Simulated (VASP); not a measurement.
# Mg3H3O4 (a cell with a defect) in VASP: single point with PBEsol

Aim: the single point of Mg3H3O4 (a cell with a defect) with PBEsol.

All numbers are computed with VASP 6.6.1; they aren't measurements. Logs are shortened: lines on timing, memory, paths and dates and some standing lists are left out, and cuts for length are marked.

### Step 1. The cell of the first run

The cell holds a defect, 20 atoms: a = 5.309 Å, b = 5.309 Å, c = 7.284 Å, α = 90.00°, β = 90.00°, γ = 120.00°.

### Step 2. Single point, PBEsol

Contents of INCAR:

```
SYSTEM = Mg3H3O4
PREC = Accurate
ENCUT = 520
EDIFF = 1E-6
ISMEAR = 0
SIGMA = 0.05
LREAL = Auto
LASPH = .True.
NELM = 80
ALGO = Normal
ISIF = 2
LWAVE = .False.
LCHARG = .False.
GGA = PS
NBANDS = 49
NELECT = 64.0
```

Contents of KPOINTS:

```
regular mesh
0
Gamma
  6 6 4
  0 0 0
```

Contents of POSCAR:

```
Mg3H3O4
1.0
    4.5975141488     -2.6543760314      0.0000000000
    0.0000000000      5.3087520628      0.0000000000
    0.0000000000      0.0000000000      7.2844478007
Mg H O
6 6 8
Direct
    0.2675484969      0.3333354612      0.8354571502
   -0.0464072525      0.6962933393      0.8273630569
    0.5906363552      0.9703788995      0.8273641551
    0.0745683404      0.3333371750      0.1407081261
    0.7113813888      0.7103051080      0.1929748196
    0.3344037561      0.9563585293      0.1929760551
   -0.2006662666      0.3333166158      0.3557912790
    0.6312050178      0.5918766657      0.5654593337
    0.3726596471      1.0747915456      0.5654591965
    0.3031781861      0.3333342543      0.4323970857
    0.0595637101      0.6803560313      0.4630777915
    0.7125361432      0.9863027691      0.4630828708
    0.6065684432      0.6522406201      0.6877723799
    0.2876648026      1.0144311683      0.6877738899
    0.3769621895      0.3333335932      0.3105838715
   -0.0337656383      0.5959945504      0.3455711495
    0.7035693410      1.0706716999      0.3455788371
    0.8981975621      0.3333365468     -0.1020055357
    0.4153470633      0.6888318095      0.0285237819
    0.0598490817     -0.0221598279      0.0285229582
```

Potentials or basis: VASP PAW PBE potentials, release 64 (Mg, H, O).

Run with:

```console
> cat potpaw_PBE.64/Mg/POTCAR potpaw_PBE.64/H/POTCAR potpaw_PBE.64/O/POTCAR > POTCAR
> mpirun -np 1 vasp_std > vasp.out
```

OUTCAR:

```text
SYSTEM = Mg3H3O4
   PREC = Accurate
   ENCUT = 520
   EDIFF = 1E-6
   ISMEAR = 0
   LREAL = Auto
   LASPH = .True.
   NELM = 80
   ISIF = 2
   GGA = PS
   NELECT = 64.0

 ion  position               nearest neighbor table
   1  0.268  0.333  0.835-  18 2.01  14 2.05  13 2.05  20 2.16  19 2.16   4 2.45   2 2.93   3 2.93
                             3 3.12   2 3.12   2 3.16   3 3.16   5 3.41   6 3.41
   2  0.954  0.696  0.827-  18 1.87  20 1.96  14 2.01  13 2.01   1 2.93   3 2.94   3 2.94   5 2.97
                             1 3.12   1 3.16   6 3.21   4 3.25   3 3.34
   3  0.591  0.970  0.827-  18 1.87  19 1.96  13 2.01  14 2.01   1 2.93   2 2.94   2 2.94   6 2.97
                             1 3.12   1 3.16   5 3.21   4 3.25   2 3.34
   4  0.075  0.333  0.141-  18 2.00  19 2.02  20 2.02  15 2.03   7 2.14  16 2.30  17 2.30   1 2.45
                             6 2.90   5 2.90   5 2.97   6 2.97   3 3.25   2 3.25   5 3.42   6 3.42
   5  0.711  0.710  0.193-  19 1.93  20 2.06  16 2.06  15 2.08  17 2.23   6 2.89   6 2.89   4 2.90
                             4 2.97   2 2.97   3 3.21   1 3.41   4 3.42   6 3.47
   6  0.334  0.956  0.193-  20 1.93  19 2.06  17 2.06  15 2.08  16 2.23   5 2.89   5 2.89   4 2.90
                             4 2.97   3 2.97   2 3.21   1 3.41   4 3.42   5 3.47
   7  0.799  0.333  0.356-  17 1.22  16 1.22   4 2.14
   8  0.631  0.592  0.565-  13 0.98
   9  0.373  0.075  0.565-  14 0.98
  10  0.303  0.333  0.432-  15 0.97
  11  0.060  0.680  0.463-  16 0.98
  12  0.713  0.986  0.463-  17 0.98
  13  0.607  0.652  0.688-   8 0.98   3 2.01   2 2.01   1 2.05
  14  0.288  0.014  0.688-   9 0.98   2 2.01   3 2.01   1 2.05
  15  0.377  0.333  0.311-  10 0.97   4 2.03   5 2.08   6 2.08
  16  0.966  0.596  0.346-  11 0.98   7 1.22   5 2.06   6 2.23   4 2.30
  17  0.704  0.071  0.346-  12 0.98   7 1.22   6 2.06   5 2.23   4 2.30
  18  0.898  0.333  0.898-   3 1.87   2 1.87   4 2.00   1 2.01
  19  0.415  0.689  0.029-   5 1.93   3 1.96   4 2.02   6 2.06   1 2.16
  20  0.060  0.978  0.029-   6 1.93   2 1.96   4 2.02   5 2.06   1 2.16

  LATTYP: Found a hexagonal cell.
 ALAT       =     5.3087520628
 C/A-ratio  =     1.3721582237

  Lattice vectors:

 A1 = (   4.5975141488,  -2.6543760314,   0.0000000000)
 A2 = (   0.0000000000,   5.3087520628,   0.0000000000)
 A3 = (   0.0000000000,   0.0000000000,   7.2844478007)

Analysis of symmetry for initial positions (statically):
=====================================================================
 Subroutine PRICEL returns:
 Original cell was already a primitive cell.

 Routine SETGRP: Setting up the symmetry group for a
 hexagonal supercell.

 Subroutine GETGRP returns: Found  1 space group operations
 (whereof  1 operations were pure point group operations)
 out of a pool of 24 trial point group operations.

The static configuration has the point symmetry C_1 .

Analysis of symmetry for dynamics (positions and initial velocities):
[... 162 lines left out ...]
   ISMEAR =     0;   SIGMA  =   0.05  broadening in eV -4-tet -1-fermi 0-gaus
   EFERMI_NEDOS =   21; number of points for ismear=-14 and -15
   IALGO  =     38    algorithm
   IMIX   =      4    mixing-type and parameters
     AMIX     =   0.40;   BMIX     =  1.00
     AMIX_MAG =   1.60;   BMIX_MAG =  1.00
  volume/ion in A,a.u.               =       8.89        59.99
  Fermi-wavevector in a.u.,A,eV,Ry     =   1.164566  2.200711 18.452411  1.356214
  Thomas-Fermi vector in A             =   2.301102
   LORBIT       =      0    0 simple, 1 ext, 2 COOP (PROOUT), +10 PAW based schemes
   GGA     = PS    functional components
   LHFCALC =     F    Hartree Fock is set to
   AEXX    =    0.0000 exact exchange contribution
   IVDW    =     0    specifies the selected vdW correction
   LEPSILON=     F    determine dielectric tensor
   LRPA    =     F    only Hartree local field effects (RPA)
 non-spin polarized calculation
 Gauss-broadening in eV      SIGMA  =   0.05
  energy-cutoff  :      520.00
  volume of cell :      177.79
 maximum number of plane-waves:      4808
   NGX = 19   NGY = 19   NGZ = 27

 number of electron      63.9999995 magnetization

 Free energy of the ion-electron system (eV)
  ---------------------------------------------------
  ext. energy  EPLUGINS =         0.00000000
  ---------------------------------------------------
  free energy    TOTEN  =      -114.72889787 eV

  energy without entropy =     -114.72889787  energy(sigma->0) =     -114.72889787

 E-fermi :   1.8035     XC(G=0):  -9.7530

 val. band max:        1.5533529823   @ k =   0.0000   0.0000   0.0000
 cond. band min:       4.1202917939   @ k =   0.0000   0.0000   0.0000
 fundamental gap:      2.5669388116
 Fermi energy:         1.8035188898

 k-point     1 :       0.0000    0.0000    0.0000
  band No.  band energies     occupation
      1     -18.5739      2.00000
      2     -17.4250      2.00000
      3     -17.0107      2.00000
      4     -16.5787      2.00000
      5     -16.4259      2.00000
      6     -14.6920      2.00000
[... 1117 lines left out ...]
     43      11.0400      0.00000
     44      11.4211      0.00000

 [... further k-points ...]

 [bands above 44 left out]

------------------------ aborting loop because EDIFF is reached ----------------------------------------

  FORCE on cell =-STRESS in cart. coord.  units (eV):
  Direction    XX          YY          ZZ          XY          YZ          ZX
  --------------------------------------------------------------------------------------
  -------------------------------------------------------------------------------------
  Total       -4.6632588     -7.9903448     -7.9035517     -2.8878904     -1.2813691      2.2190131
  in kB      -42.0230867    -72.0052151    -71.2230765    -26.0243044    -11.5470929     19.9966987
  external PRESSURE =     -61.7504594 kB  Pullay stress =       0.0000000 kB

 VOLUME and BASIS-vectors are now :
 -----------------------------------------------------------------------------
  energy-cutoff  :      520.00
  volume of cell :      177.79
      direct lattice vectors                 reciprocal lattice vectors
     4.597514149 -2.654376031  0.000000000     0.217508847  0.000000000  0.000000000
     0.000000000  5.308752063  0.000000000     0.108754423  0.188368187  0.000000000
     0.000000000  0.000000000  7.284447801     0.000000000  0.000000000  0.137278765

 POSITION                                       TOTAL-FORCE (eV/Angst)
 -----------------------------------------------------------------------------------
      1.23006      1.05942      6.08584         0.106111     -0.061891     -0.446031
      4.38416      1.16525      6.02688         0.252386      0.290816     -0.172941
      2.71546      3.58373      6.02689        -0.125358     -0.365325     -0.170596
      0.34283      1.57167      1.02498        -0.179566      0.104465      0.518521
      3.27059      1.88256      1.40572         0.020378      0.074200      0.177673
      1.53743      4.18944      1.40572        -0.054349     -0.054308      0.178425
[... 12 lines left out ...]
      1.90956      2.55435      0.20778         0.015905      0.087070      0.054469
      0.27516      5.03225      0.20777        -0.066422     -0.058142      0.054009
 -----------------------------------------------------------------------------------
    total drift:                               -0.001245      0.002998      0.000544

  FREE ENERGIE OF THE ION-ELECTRON SYSTEM (eV)
  ---------------------------------------------------
  free  energy   TOTEN  =      -114.7288978734 eV

  energy  without entropy=     -114.7288978734  energy(sigma->0) =     -114.72889787
```

OSZICAR:

```text
N       E                     dE             d eps       ncg     rms          rms(c)
DAV:   1     0.305042713637E+03    0.30504E+03   -0.30359E+04  7448   0.117E+03
DAV:   2    -0.100671198884E+03   -0.40571E+03   -0.38920E+03  9588   0.262E+02
DAV:   3    -0.126994159595E+03   -0.26323E+02   -0.26160E+02  9166   0.687E+01
DAV:   4    -0.127225916934E+03   -0.23176E+00   -0.23155E+00  8807   0.727E+00
DAV:   5    -0.127228130932E+03   -0.22140E-02   -0.22134E-02  9136   0.689E-01    0.201E+01
DAV:   6    -0.115387412513E+03    0.11841E+02   -0.39922E+01  8390   0.283E+01    0.701E+00
DAV:   7    -0.115004552995E+03    0.38286E+00   -0.10222E+00  8791   0.506E+00    0.449E+00
DAV:   8    -0.114731583953E+03    0.27297E+00   -0.45514E-01  9367   0.441E+00    0.797E-01
DAV:   9    -0.114727312959E+03    0.42710E-02   -0.78180E-02  9328   0.139E+00    0.358E-01
DAV:  10    -0.114728129997E+03   -0.81704E-03   -0.52942E-03  8861   0.354E-01    0.198E-01
DAV:  11    -0.114728769000E+03   -0.63900E-03   -0.32357E-03  8816   0.316E-01    0.584E-02
DAV:  12    -0.114728866330E+03   -0.97330E-04   -0.50759E-04  9304   0.145E-01    0.319E-02
DAV:  13    -0.114728891834E+03   -0.25505E-04   -0.19588E-04  8816   0.712E-02    0.183E-02
DAV:  14    -0.114728898060E+03   -0.62256E-05   -0.19543E-05  8783   0.252E-02    0.793E-03
DAV:  15    -0.114728897873E+03    0.18651E-06   -0.40450E-06  9039   0.124E-02
   1 F= -.11472890E+03 E0= -.11472890E+03  d E =-.352337E-14
```

It took 19 min on 1 thread of Intel Xeon (Emerald Rapids), shared host; peak memory 0.53 GiB.

What came out:

| Property | Result |
| --- | --- |
| Free energy | -114.7289 eV |
| Largest force | 0.989 eV/Å |

Forces in eV/Å, atoms in the order of the input:
```
Mg   0.106 -0.062 -0.446
Mg   0.252  0.291 -0.173
Mg  -0.125 -0.365 -0.171
Mg  -0.180  0.104  0.519
Mg   0.020  0.074  0.178
Mg  -0.054 -0.054  0.178
H    0.414 -0.239  0.866
H   -0.056  0.032 -0.148
H   -0.056  0.033 -0.148
H   -0.091  0.053  0.337
H    0.004 -0.156  0.458
H    0.137  0.074  0.458
O    0.047  0.146 -0.018
O   -0.100 -0.116 -0.017
O    0.031 -0.021 -0.164
O    0.265  0.252 -0.851
O   -0.088 -0.349 -0.850
O   -0.475  0.273 -0.116
O    0.016  0.087  0.054
O   -0.066 -0.058  0.054
```

Caveat: the cell carries a net charge on a neutralising background, which shifts energy and pressure; the cell is charged against a uniform background, so pressure and absolute levels hang on convention; the PAW data sets were made with another functional, which shifts forces and pressure a little.
